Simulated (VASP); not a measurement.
# GaSb (F-43m) in VASP: a series of runs

Runs on GaSb. Level: LDA. Tasks: single point, relaxation of cell and atoms.

All numbers are computed with VASP 6.6.1; they aren't measurements. Logs are shortened: lines on timing, memory, paths and dates and some standing lists are left out, and cuts for length are marked.

## (1) The cell of the first run

Symmetry: F-43m, No. 216, cubic system. The conventional cell has a = 6.049 Å, b = 6.049 Å, c = 6.049 Å, α = 90.00°, β = 90.00°, γ = 90.00°. Ga (site symmetry -43m) has 4 Sb at 2.62 Å within 3.5 Å. Within 3.5 Å of Sb (site symmetry -43m) lie 4 Ga at 2.62 Å.

## (2) Single point, LDA

INCAR

```
PREC = Accurate
ENCUT = 500
EDIFF = 1E-6
ISMEAR = 0
SIGMA = 0.1
LREAL = F
LASPH = T
NELM = 120
ALGO = Normal
ISIF = 2
LWAVE = F
LCHARG = F
NBANDS = 16
GGA_COMPAT = F
```

KPOINTS

```
regular mesh
0
Gamma
  12 12 12
```

POSCAR

```
GaSb
1.0
    0.0000000000      3.0244648465      3.0244648465
    3.0244648465      0.0000000000      3.0244648465
    3.0244648465      3.0244648465      0.0000000000
Ga Sb
1 1
Direct
    0.0000000000      0.0000000000      0.0000000000
    0.2500000000      0.2500000000      0.2500000000
```

Potentials or basis: VASP PAW LDA potentials, release 64 (Ga_d, Sb).

The run is started by

```bash
cat potpaw_LDA.64/Ga_d/POTCAR potpaw_LDA.64/Sb/POTCAR > POTCAR
mpirun -np 1 vasp_std > vasp.out
```

OUTCAR:

```text
PREC = Accurate
   ENCUT = 500
   EDIFF = 1E-6
   ISMEAR = 0
   LREAL = F
   LASPH = T
   NELM = 120
   ISIF = 2

 ion  position               nearest neighbor table
   1  0.000  0.000  0.000-   2 2.62   2 2.62   2 2.62   2 2.62
   2  0.250  0.250  0.250-   1 2.62   1 2.62   1 2.62   1 2.62

  LATTYP: Found a face centered cubic cell.
 ALAT       =     6.0489296930

  Lattice vectors:

 A1 = (   0.0000000000,   3.0244648465,   3.0244648465)
 A2 = (   3.0244648465,   0.0000000000,   3.0244648465)
 A3 = (   3.0244648465,   3.0244648465,   0.0000000000)

Analysis of symmetry for initial positions (statically):
=====================================================================
 Subroutine PRICEL returns:
 Original cell was already a primitive cell.

 Routine SETGRP: Setting up the symmetry group for a
 face centered cubic supercell.

 Subroutine GETGRP returns: Found 24 space group operations
 (whereof 24 operations were pure point group operations)
 out of a pool of 48 trial point group operations.

The static configuration has the point symmetry T_d .

Analysis of symmetry for dynamics (positions and initial velocities):
=====================================================================
 Subroutine PRICEL returns:
 Original cell was already a primitive cell.

 Routine SETGRP: Setting up the symmetry group for a
 face centered cubic supercell.

 Subroutine GETGRP returns: Found 24 space group operations
 (whereof 24 operations were pure point group operations)
 out of a pool of 48 trial point group operations.

The dynamic configuration has the point symmetry T_d .

 Subroutine INISYM returns: Found 24 space group operations
 (whereof 24 operations are pure point group operations),
 and found     1 'primitive' translations

----------------------------------------------------------------------------------------

                                     Primitive cell

  volume of cell :      55.3319

  direct lattice vectors                    reciprocal lattice vectors
     0.000000000  3.024464846  3.024464846    -0.165318503  0.165318503  0.165318503
     3.024464846  0.000000000  3.024464846     0.165318503 -0.165318503  0.165318503
     3.024464846  3.024464846  0.000000000     0.165318503  0.165318503 -0.165318503

  length of vectors
     4.277239205  4.277239205  4.277239205     0.286340046  0.286340046  0.286340046

  position of ions in fractional coordinates (direct lattice)
[... 72 lines left out ...]
   ICHARG =      2    charge: 1-file 2-atom 10-const
   ISPIN  =      1    spin polarized calculation?
   LNONCOLLINEAR =      F non collinear calculations
   LSORBIT =      F    spin-orbit coupling
   LASPH  =      T    aspherical Exc in radial PAW
   ENCUT  =  500.0 eV  36.75 Ry    6.06 a.u.   7.80  7.80  7.80*2*pi/ulx,y,z
   NELM   =    120;   NELMIN=  2; NELMDL= -5     # of ELM steps
   EDIFF  = 0.1E-05   stopping-criterion for ELM
   LREAL  =      F    real-space projection
   EDIFFG = 0.1E-04   stopping-criterion for IOM
   NSW    =      0    number of steps for IOM
   IBRION =     -1    ionic relax: 0-MD 1-quasi-New 2-CG
   NFREE  =      0    steps in history (QN), initial steepest desc. (CG)
   ISIF   =      2    stress and relaxation
   ISYM   =      2    0-nonsym 1-usesym 2-fastsym
   POTIM  = 0.5000    time-step for ionic-motion
   TEBEG  =    0.0;   TEEND  =   0.0 temperature during run
   PSTRESS=    0.0 pullay stress
   NELECT =      18.0000    total number of electrons
   NUPDOWN=      -1.0000    fix difference up-down
   EMIN   =  10.00;   EMAX   =-10.00  energy-range for DOS
   EFERMI =   0.00;   METHOD = LEGACY
   ISMEAR =     0;   SIGMA  =   0.10  broadening in eV -4-tet -1-fermi 0-gaus
   EFERMI_NEDOS =   21; number of points for ismear=-14 and -15
   IALGO  =     38    algorithm
   IMIX   =      4    mixing-type and parameters
     AMIX     =   0.40;   BMIX     =  1.00
     AMIX_MAG =   1.60;   BMIX_MAG =  1.00
  volume/ion in A,a.u.               =      27.67       186.70
  Fermi-wavevector in a.u.,A,eV,Ry     =   1.125919  2.127678 17.248017  1.267693
  Thomas-Fermi vector in A             =   2.262598
   LORBIT       =      0    0 simple, 1 ext, 2 COOP (PROOUT), +10 PAW based schemes
   GGA     = CA    functional components
   LHFCALC =     F    Hartree Fock is set to
   AEXX    =    0.0000 exact exchange contribution
   IVDW    =     0    specifies the selected vdW correction
   LEPSILON=     F    determine dielectric tensor
   LRPA    =     F    only Hartree local field effects (RPA)
 non-spin polarized calculation
 Gauss-broadening in eV      SIGMA  =   0.10
  energy-cutoff  :      500.00
  volume of cell :       55.33
 maximum number of plane-waves:      1424
   NGX = 15   NGY = 15   NGZ = 15

 number of electron      17.9999989 magnetization

 Free energy of the ion-electron system (eV)
  ---------------------------------------------------
  ext. energy  EPLUGINS =         0.00000000
  ---------------------------------------------------
  free energy    TOTEN  =        -8.67377941 eV

  energy without entropy =       -8.67369875  energy(sigma->0) =       -8.67373908

 E-fermi :   5.1249     XC(G=0):  -9.5442

 val. band max:        5.0353908247   @ k =   0.0000   0.0000   0.0000
 cond. band min:       5.1553772121   @ k =   0.0000   0.0000   0.0000
 fundamental gap:      0.1199863874
 Fermi energy:         5.1248725661

 k-point     1 :       0.0000    0.0000    0.0000
  band No.  band energies     occupation
      1     -10.1784      2.00000
      2     -10.1784      2.00000
      3     -10.1784      2.00000
      4     -10.1237      2.00000
      5     -10.1237      2.00000
      6      -6.7226      2.00000
[... 433 lines left out ...]
      3     -10.1629      2.00000
      4     -10.1257      2.00000
      5     -10.1240      2.00000
      6      -4.8125      2.00000
[... 8 lines left out ...]
     15      13.7295      0.00000
     16      14.1594      0.00000

 [... further k-points ...]
[... 5 lines left out ...]
  --------------------------------------------------------------------------------------
  -------------------------------------------------------------------------------------
  Total        0.0646139      0.0646139      0.0646139     -0.0000000     -0.0000000      0.0000000
  in kB        1.8709444      1.8709444      1.8709444     -0.0000000     -0.0000000      0.0000000
  external PRESSURE =       1.8709444 kB  Pullay stress =       0.0000000 kB

 VOLUME and BASIS-vectors are now :
 -----------------------------------------------------------------------------
  energy-cutoff  :      500.00
  volume of cell :       55.33
      direct lattice vectors                 reciprocal lattice vectors
     0.000000000  3.024464846  3.024464846    -0.165318503  0.165318503  0.165318503
     3.024464846  0.000000000  3.024464846     0.165318503 -0.165318503  0.165318503
     3.024464846  3.024464846  0.000000000     0.165318503  0.165318503 -0.165318503

 POSITION                                       TOTAL-FORCE (eV/Angst)
 -----------------------------------------------------------------------------------
      0.00000      0.00000      0.00000        -0.000000      0.000000     -0.000000
      1.51223      1.51223      1.51223         0.000000     -0.000000      0.000000
 -----------------------------------------------------------------------------------
    total drift:                                0.000000      0.000000      0.000001

  FREE ENERGIE OF THE ION-ELECTRON SYSTEM (eV)
  ---------------------------------------------------
  free  energy   TOTEN  =        -8.6737794060 eV

  energy  without entropy=       -8.6736987514  energy(sigma->0) =       -8.67373908
```

stdout:

```text
POSCAR found type information on POSCAR GaSb
 POSCAR found :  2 types and       2 ions
 scaLAPACK will be used
 LDA part: xc-table for (Slater(with rela. corr.)+CA(PZ))
 , standard interpolation
 POSCAR, INCAR and KPOINTS ok, starting setup
 FFT: planning ... GRIDC
 FFT: planning ... GRID_SOFT
 FFT: planning ... GRID
 WAVECAR not read
 entering main loop
```

Wall time 29 s (1 thread of Intel Xeon 8481C, shared host); peak memory 0.2 GiB.

Results:

| Property | Result |
| --- | --- |
| Free energy | -8.6738 eV |
| Pressure | 0.2 GPa |
| Band gap on the k mesh | 0.12 eV |

Caveat: semilocal functionals underestimate gaps, and a narrow one can read as zero; spin-orbit coupling is left out, which moves the levels of the heavy elements.

## (3) Relaxation of cell and atoms, LDA

This run uses another cell than the first one, of 28.65 Å³/atom.

INCAR

```
ALGO = Normal
EDIFF = 1E-7
EDIFFG = -0.002
ENCUT = 500
GGA = CA
GGA_COMPAT = False
IBRION = 2
ISIF = 3
ISMEAR = 0
LASPH = True
LCHARG = False
LREAL = False
LWAVE = False
NELM = 120
NELMIN = 4
NSW = 100
PREC = Accurate
SIGMA = 0.1
```

KPOINTS

```
k-points
0
Gamma
  12 12 12
```

POSCAR

```
GaSb
1.0
    0.0000000000      3.0600000000      3.0600000000
    3.0600000000      0.0000000000      3.0600000000
    3.0600000000      3.0600000000      0.0000000000
Ga Sb
1 1
Direct
    0.0000000000      0.0000000000      0.0000000000
    0.2500000000      0.2500000000      0.2500000000
```

Potentials or basis: VASP PAW LDA potentials, release 64 (Ga_d, Sb).

The run is started by

```bash
cat potpaw_LDA.64/Ga_d/POTCAR potpaw_LDA.64/Sb/POTCAR > POTCAR
mpirun -np 1 vasp_std > vasp.out
```

Wall time 89 s (1 thread of Intel Xeon 8481C, shared host); peak memory 0.2 GiB.

It converged, with:

| Quantity | Value |
| --- | --- |
| Free energy | -8.6740 eV |
| Relaxed volume | 27.77 Å³/atom |
| Relaxed cell | a = 4.283 Å, b = 4.283 Å, c = 4.283 Å, α = 60.00°, β = 60.00°, γ = 60.00° |
| Space group after relaxing (to 0.1 Å) | F-43m (No. 216) |
| Energy gained by relaxing | 4.6 meV/atom |
| Ionic steps | 3 |
| Pressure after relaxing | 0.0 GPa |
| Band gap on the k mesh | 0.09 eV |

The path:
| step | energy change (eV) | largest force (eV/Å) | pressure (GPa) | volume (Å³) |
| --- | --- | --- | --- | --- |
| 1 | 0.0000 | 0.0000 | -1.63 | 57.31 |
| 2 | -0.0080 | 0.0000 | 0.64 | 54.92 |
| 3 | -0.0092 | 0.0000 | 0.00 | 55.54 |

Final structure:
```
CELL_PARAMETERS angstrom
0.00000 3.02827 3.02827
3.02827 0.00000 3.02827
3.02827 3.02827 0.00000
ATOMIC_POSITIONS crystal
Ga 0.00000 0.00000 0.00000
Sb 0.25000 0.25000 0.25000
```

Levels at points of the mesh, in eV from the valence-band top:
| k point | band 6 | band 7 | band 8 | band 9 | band 10 | band 11 | band 12 | band 13 |
| --- | --- | --- | --- | --- | --- | --- | --- | --- |
| (0.00, 0.00, 0.00) | -11.73 | 0.00 | 0.00 | 0.00 | 0.09 | 2.74 | 2.74 | 2.74 |
| (0.50, 0.00, 0.00) | -10.03 | -6.56 | -1.20 | -1.20 | 0.36 | 3.72 | 3.72 | 6.29 |
| (0.50, 0.50, 0.00) | -9.16 | -6.99 | -2.68 | -2.68 | 0.80 | 1.11 | 8.77 | 8.77 |

Caveat: semilocal functionals underestimate gaps, and a narrow one can read as zero; spin-orbit coupling is left out, which moves the levels of the heavy elements. A k mesh can miss the band edges.
